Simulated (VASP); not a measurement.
A run of VASP 6.6.1:

INCAR

```
SYSTEM = TiO2
  PREC = Accurate
  ENCUT = 600
  EDIFF = 1E-6
  ISMEAR = -1
  SIGMA = 0.05
  LREAL = .FALSE.
  LASPH = .TRUE.
  NELM = 200
  ALGO = Normal
  ISIF = 2
  LWAVE = .FALSE.
  LCHARG = .TRUE.
  LMAXMIX = 4
  LDAU = .TRUE.
  LDAUTYPE = 2
  LDAUL = 2 -1
  LDAUU = 5 0
  LDAUJ = 0 0
  LDAUPRINT = 1
  GGA = CA
  LVHAR = .TRUE.
  NBANDS = 60
  GGA_COMPAT = .FALSE.
  KPAR = 4
```

Contents of KPOINTS:

```
Automatic mesh
0
G
  6 6 6
  0 0 0
```

Contents of POSCAR:

```
TiO2
1.0
    4.8126997814      0.0000000000      0.0000000000
    0.0000000000      4.8718844600      0.0000000000
   -0.8628854487      0.0000000000      4.9665942755
Ti O
4 8
Direct
    0.2774352600      0.0528083600      0.2131482700
    0.7225647400      0.5528083600      0.2868517300
    0.7225647400      0.9471916400      0.7868517300
    0.2774352600      0.4471916400      0.7131482700
    0.0638382200      0.1769655200      0.8515567400
    0.9361617800      0.6769655200      0.6484432600
    0.9361617800      0.8230344800      0.1484432600
    0.0638382200      0.3230344800      0.3515567400
    0.4453609900      0.7576317400      0.4667718600
    0.5546390100      0.2576317400      0.0332281400
    0.5546390100      0.2423682600      0.5332281400
    0.4453609900      0.7423682600      0.9667718600
```

Potentials or basis: VASP PAW LDA potentials, release 64 (Ti_sv, O).

The run is started by

```console
$ cat potpaw_LDA.64/Ti_sv/POTCAR potpaw_LDA.64/O/POTCAR > POTCAR
$ mpirun -np 4 vasp_std > vasp.out
```

Hardware: 4 MPI ranks on Oxide Virtual Turin-like Processor (shared host).

Estimate the wall time of this run.

Wall time 2.6 min on 4 MPI ranks on Oxide Virtual Turin-like Processor, with other jobs on the host, peak memory 0.52 GiB a rank. Counts: scf iterations 17, k points 80.
